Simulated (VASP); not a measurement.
## Cr: relaxation of the atoms with PBE

The system is Cr, a slab with vacuum.

```
Cr
1.0
     2.84863    0.00000    0.00000
     0.00000    2.84863    0.00000
     0.00000    0.00000   15.84860
Cr
3
Direct
  0.00000 0.00000 0.41013
  0.50000 0.50000 0.50000
  0.00000 0.00000 0.58987
```

```yaml
Program: VASP 6.6.1
Task: relaxation of the atoms
Functional: PBE
Potentials_or_basis: VASP PAW PBE potentials, release 64 (Cr_pv)
Cutoff: 520 eV
k_mesh: 14 × 14 × 1
Occupations: fermi-dirac, width 0.1 eV
Spin: collinear spin, ferromagnetic start
Starting_moments: "[2.0, 2.0, 2.0] μB"
Dipole_correction: yes
Further_INCAR_settings: ALGO = Normal; EDIFF = 1e-06; IBRION = 2; EDIFFG = -0.01; NSW = 60
```

```json
{
 "Energy gained by relaxing": "4.9 meV/atom",
 "Ionic steps": "4",
 "Net moment": "4.48 μB per cell",
 "Site moments": "Cr +2.94, -1.99 (each value once) μB",
 "Valence electrons inside the program's atomic spheres": "Cr 10.74, 11.00 (each value once)"
}
```

The path:
```
step  energy change (eV)  largest force (eV/Å)  pressure (GPa)
   1              0.0000                0.3239            0.96
   2             -0.0083                0.2108            0.71
   3             -0.0148                0.0234            0.19
   4             -0.0148                0.0013            0.24
```

Final structure:
```
CELL_PARAMETERS angstrom
2.84863 0.00000 0.00000
0.00000 2.84863 0.00000
0.00000 0.00000 15.84860
ATOMIC_POSITIONS crystal
Cr 0.00000 0.00000 0.40713
Cr 0.50000 0.50000 0.50000
Cr 0.00000 0.00000 0.59287
```

Levels at points of the mesh, in eV from the Fermi level:
Spin up:
```
           k point  band 17  band 18  band 19  band 20  band 21  band 22  band 23  band 24  band 25
(0.00, 0.00, 0.00)    -0.79    -0.79    -0.68    -0.68    -0.31     0.13     0.51     1.99     1.99
(0.50, 0.00, 0.00)    -1.27    -0.75    -0.25    -0.19     0.73     0.76     0.93     1.90     2.33
(0.50, 0.50, 0.00)     0.00     0.58     0.58     0.73     0.83     0.85     2.39     2.72     2.77
```
Spin down:
```
           k point  band 12  band 13  band 14  band 15  band 16  band 17  band 18  band 19  band 20  band 21
(0.00, 0.00, 0.00)    -3.21    -3.19    -0.72    -0.72    -0.29     0.01     0.74     0.96     1.19     1.97
(0.50, 0.00, 0.00)    -2.18    -1.53    -1.41    -1.11     0.40     0.71     1.05     1.40     1.63     1.72
(0.50, 0.50, 0.00)    -2.33    -2.33    -0.84    -0.41    -0.41     1.01     1.46     2.15     2.15     2.46
```

It took 5.7 min on 4 MPI ranks on Intel(R) Xeon(R) Platinum 8488C (Sapphire Rapids), on a shared host, peak memory 0.39 GiB a rank.
